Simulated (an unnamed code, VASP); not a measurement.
## Two plane-wave programs on TaAs3

```xyz
8
Lattice="3.9114 2.2582 2.9035 -3.9114 2.2582 2.9035 0.0000 -4.5165 2.9035" Properties=species:S:1:pos:R:3 pbc="T T T"
Ta    0.0000    0.0000    1.4291
Ta    0.0000    0.0000    7.2812
As    1.7440   -1.0069    5.4677
As    0.0000    2.0138    5.4677
As   -1.7440   -1.0069    5.4677
As   -1.7440    1.0069    3.2426
As    1.7440    1.0069    3.2426
As    0.0000   -2.0138    3.2426
```

Alike in both runs: functional PBE; k mesh 6 × 6 × 6; occupations gaussian, width 0.1 eV; no spin polarisation.

The unnamed code relaxed the structure, and its values are those at the end. VASP's run is a single point on that final structure, the one shown.

|  | VASP | unnamed code |
| --- | --- | --- |
| version | VASP 6.6.1 | unnamed code |
| potentials or method | VASP PAW PBE potentials, release 64 (Ta_pv, As) | scalar-relativistic, plane waves, PAW |
| plane-wave cutoff (eV) | 520 | 420 |
| valence electrons in the cell | 52 | 116 |

|  | VASP | unnamed code | unnamed code less VASP |
| --- | --- | --- | --- |
| gap on the k mesh at the Fermi level (eV) | none | none | - |
| pressure (GPa) | 0.2 | 0.0 | -0.25 |
| rms of the force components (eV/Å) | 0.014 | 0.002 | -0.0116 |

A gap of «none» marks a metal or a gap that the smearing closes. The functional is the same, so the differences come from potentials, cutoffs and numerics. VASP's potentials hold 52 valence electrons a cell and the unnamed code's 116, so a difference there can come from the potentials and not from the codes.

Spin-orbit coupling is off throughout.

Cost of the runs:

- unnamed code: 178 s of wall time on 1 thread of an Arm Neoverse V2, started by `dft run input.yaml --threads 1 --pin off --max-ram 2560MiB --backend cpu --events-out ev --progress --plain --runs-dir out`.

Each time is that of a single run on a shared host, so it is rough. The unnamed code's time covers its whole relaxation, of 9 steps. The unnamed code was a development build. These times show the scale of the cost.
